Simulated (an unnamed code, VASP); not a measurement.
## Two plane-wave programs on Li2ZnO2

File INCAR:

```
ALGO = Normal
EDIFF = 1E-7
ENCUT = 520
GGA = PE
ISIF = 2
ISMEAR = 0
LASPH = T
LCHARG = F
LREAL = F
LWAVE = F
NBANDS = 41
NELM = 60
PREC = Accurate
SIGMA = 0.1
```

KPOINTS

```
k-points
0
Gamma
  4 4 4
```

File POSCAR:

```
Li2ZnO2
1.0
   -3.1597202814      0.0000000000      0.0000000000
    0.0000000000      0.0000000000     -5.1779434802
    0.0000000000     -5.4727960650      0.0000000000
Li Zn O
4 2 4
Direct
    0.5000000000      0.3595028772      0.8333333333
    1.0000000000      0.3595028772      0.3333333333
    1.0000000000      0.6404971228      0.6666666667
    0.5000000000      0.6404971228      0.1666666667
    1.0000000000      0.0000000000      1.0000000000
    0.5000000000      0.0000000000      0.5000000000
    0.5000000000      0.7593340551      0.8333333333
    1.0000000000      0.7593340551      0.3333333333
    1.0000000000      0.2406659449      0.6666666667
    0.5000000000      0.2406659449      0.1666666667
```

Input for the unnamed code:

```yaml
crystal:
  lattice:
    - [-3.1597202814, 0.0, 0.0]
    - [0.0, 0.0, -5.1779434802]
    - [0.0, -5.472796065, 0.0]
  atoms:
    - { symbol: Li, position: [0.5, 0.3595028772, 0.8333333333] }
    - { symbol: Li, position: [1.0, 0.3595028772, 0.3333333333] }
    - { symbol: Li, position: [1.0, 0.6404971228, 0.6666666667] }
    - { symbol: Li, position: [0.5, 0.6404971228, 0.1666666667] }
    - { symbol: Zn, position: [1.0, 0.0, 1.0] }
    - { symbol: Zn, position: [0.5, 0.0, 0.5] }
    - { symbol: O, position: [0.5, 0.7593340551, 0.8333333333] }
    - { symbol: O, position: [1.0, 0.7593340551, 0.3333333333] }
    - { symbol: O, position: [1.0, 0.2406659449, 0.6666666667] }
    - { symbol: O, position: [0.5, 0.2406659449, 0.1666666667] }
basis:
  ecutwfc: 420
kpoints:
  mp_grid: { grid: [4, 4, 4] }
hamiltonian:
  xc: pbe
scf:
  occupations: { method: gaussian, width: 0.1 }
  lower_state_search: "off"
output:
  forces: true
  stress: true
  eigenvalues: true
```

Alike in both runs: task single point; functional PBE; k mesh 4 × 4 × 4; occupations gaussian, width 0.1 eV; no spin polarisation.

|  | VASP | unnamed code |
| --- | --- | --- |
| version | VASP 6.6.1 | unnamed code |
| potentials or method | VASP PAW PBE potentials, release 64 (Li_sv, Zn, O), cutoff 520 eV | scalar-relativistic, plane waves, PAW |
| valence electrons in the cell | 60 | 60 |

|  | VASP | unnamed code | unnamed code less VASP |
| --- | --- | --- | --- |
| gap on the k mesh at the Fermi level (eV) | 2.92 | 2.93 | +0.009 |
| least direct gap on the mesh (eV) | 3.12 | 3.13 | +0.011 |
| rms of the force components (eV/Å) | 0.010 | 0.003 | -0.0068 |

Atom by atom the forces differ by 0.009 eV/Å (rms over components).

The k mesh is coarse, so the values compare programs but aren't converged. Noted on VASP's run: the cutoff is short for stress, so the pressure is rough.

Time and hardware:

|  | unnamed code | VASP |
| --- | --- | --- |
| wall time | 2.8 s | not given |
| run on | 1 thread | 1 core |
| processor | Intel Xeon 6975P-C (Granite Rapids) | Intel Xeon 6975P-C (Granite Rapids) |
| launch command | `dft run input.yaml --threads 1 --pin off --max-ram 2560MiB --backend cpu --events-out ev --progress --plain --runs-dir out` | `mpirun -np 1 vasp_std > vasp.out` |

Each time is that of a single run on a host shared with other jobs, which can slow it. A run may also have computed things that aren't shown. The unnamed code was a development build. These times show the scale of the cost.
